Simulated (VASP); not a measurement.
Runs of VASP 6.6.1 on ZrC. The structure is that of space group Fm-3m (No. 225), or close to it. The cells are those of the table. 

```tsv
cell	k mesh	gap on the mesh (eV)	pressure (GPa)
a = 3.298 Å, angles 60.0°, 2 atoms	16 × 16 × 16	none	7.6
a = 3.332 Å, angles 60.0°, 2 atoms	16 × 16 × 16	none	0.2
a = 3.345 Å, angles 60.0°, 2 atoms	6 × 6 × 6	none	-2.4
a = 3.397 Å, angles 60.0°, 2 atoms	16 × 16 × 16	none	(b)
a = 3.264 Å, angles 60.0°, 2 atoms	16 × 16 × 16	none	(a)
```

Alike in all rows: task single point; level r2SCAN; potentials or basis VASP PAW PBE potentials, release 64 (Zr_sv, C); no spin polarisation; cutoff (eV) 520; smearing gaussian 0.1 eV.

Task: Estimate the missing entries.

Result: (a) 16.3; (b) -11.8.

Caveats: some runs use coarse meshes; the PAW data sets were made with another functional, which shifts forces and pressure a little; the cell stands under pressure (at least some runs); the cell stands under tension (at least some runs).

A k mesh can miss the band edges, and the runs leave out spin-orbit coupling on Zr.

A gap of «none» marks levels without a gap at the run's occupations.

Timing: 5 timed runs behind this (r2SCAN single point; inputs of 2 atoms) took 19 s to 2.3 min of wall time each (median 2.2 min), on one MPI rank of Intel Xeon 8481C. Launch command: `mpirun -np 1 vasp_std > vasp.out`. The hosts were shared with other jobs.
